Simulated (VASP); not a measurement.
A run of VASP 6.6.1 is set up as follows.

File POSCAR:

```
GaAs
1.0
    0.0000000000      2.8135433318      2.8135433318
    2.8135433318      0.0000000000      2.8135433318
    2.8135433318      2.8135433318      0.0000000000
Ga As
1 1
Direct
    0.0000000000      0.0000000000      0.0000000000
    0.2500000000      0.2500000000      0.2500000000
```

File INCAR.step1:

```
SYSTEM = GaAs
ALGO = Normal
EDIFF = 1E-4
ENCUT = 520
GGA = PE
ISMEAR = 0
LASPH = .True.
LCHARG = .False.
LREAL = .False.
LWAVE = .True.
NBANDS = 16
NELM = 80
PREC = Accurate
SIGMA = 0.05
```

The input INCAR.step2:

```
SYSTEM = GaAs
ALGO = Normal
EDIFF = 1E-6
ENCUT = 520
ISIF = 2
ISMEAR = 0
ISTART = 1
LASPH = .True.
LCHARG = .True.
LELF = .True.
LMIXTAU = .True.
LREAL = .False.
LVHAR = .True.
LWAVE = .False.
METAGGA = R2SCAN
NBANDS = 16
NELM = 80
PREC = Accurate
SIGMA = 0.05
```

Contents of KPOINTS:

```
k-points
0
Gamma
  6 6 6
  0 0 0
```

Potentials or basis: VASP PAW PBE potentials, release 64 (Ga_d, As).

The run is started by

```sh
$ cat potpaw_PBE.64/Ga_d/POTCAR potpaw_PBE.64/As/POTCAR > POTCAR
$ cp INCAR.step1 INCAR
$ mpirun -np 1 vasp_std > vasp.out
$ cp INCAR.step2 INCAR
$ mpirun -np 1 vasp_std > vasp.out
```

(1) Estimate the pressure.

(2) Predict the band gap on the k mesh.

Answers

(1) 1.7 GPa.

(2) 1.11 eV.

Caveat: the PAW data sets were made with another functional, which shifts forces and pressure a little.

Time and hardware: the r2SCAN single point behind this (2 atoms in its input) needed 40 s (wall time) on one MPI rank of AMD EPYC 7R13 (Zen 3). The host was shared, so the time is rough.
